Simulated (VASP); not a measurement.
**Ta: single point with r2SCAN**

Ta:

```xyz
2
Lattice="3.4369 0.0000 0.0000 0.0000 3.4369 0.0000 0.0000 0.0000 3.1341" Properties=species:S:1:pos:R:3 pbc="T T T"
Ta    0.0000    0.0000    0.0000
Ta    1.7184    1.7184    1.5671
```

This cell differs from its parent crystal: biaxial strain in the a-b plane: +4.0 %, then relaxed in part.

```json
{"Program": "VASP 6.6.1", "Task": "single point", "Functional": "r2SCAN", "Potentials or basis": "VASP PAW PBE potentials, release 64 (Ta_pv)", "Cutoff": "520 eV", "k mesh": "16 × 16 × 16", "Occupations": "gaussian, width 0.1 eV", "Spin": "no spin polarisation"}
```

```yaml
Pressure: -3.5 GPa
Band_gap_on_the_k_mesh: zero (bands 11 and 12 overlap by 2.77 eV)
```

Stress tensor (GPa, compression positive):
```
-5.54  0.00  0.00
 0.00 -5.54  0.00
 0.00  0.00  0.49
```

Levels at points of the mesh, in eV from the Fermi level:
```csv
k point,band 7,band 8,band 9,band 10,band 11,band 12,band 13,band 14,band 15,band 16
"(0.00, 0.00, 0.00)",-8.25,-3.90,-3.70,0.03,1.33,1.33,3.24,4.99,6.79,6.79
"(0.50, 0.00, 0.00)",-4.17,-4.17,-1.00,-1.00,1.02,1.02,2.08,2.08,3.59,3.59
"(0.50, 0.50, 0.00)",-4.54,-4.54,-0.57,-0.57,0.87,0.87,2.96,2.96,4.62,4.62
"(0.00, 0.00, 0.50)",-3.52,-3.52,-0.55,-0.55,0.79,0.79,0.79,0.79,2.90,2.90
"(0.50, 0.00, 0.50)",-4.42,-4.42,-1.89,-1.89,1.59,1.59,4.12,4.12,5.87,5.87
"(0.50, 0.50, 0.50)",-1.54,-1.54,-1.54,-1.54,-0.99,-0.99,4.92,4.92,5.18,5.18
```

Run time: 20 min on 1 thread of Intel Xeon 8259CL (shared host), peak memory 0.33 GiB.

Caveat: the cell differs from its parent crystal (biaxial strain in the a-b plane: +4.0 %, then relaxed in part); the stress differs along the axes, from -6 to 0 GPa; the PAW data sets were made with another functional, which shifts forces and pressure a little; spin-orbit coupling is left out, which moves the levels of the heavy elements.
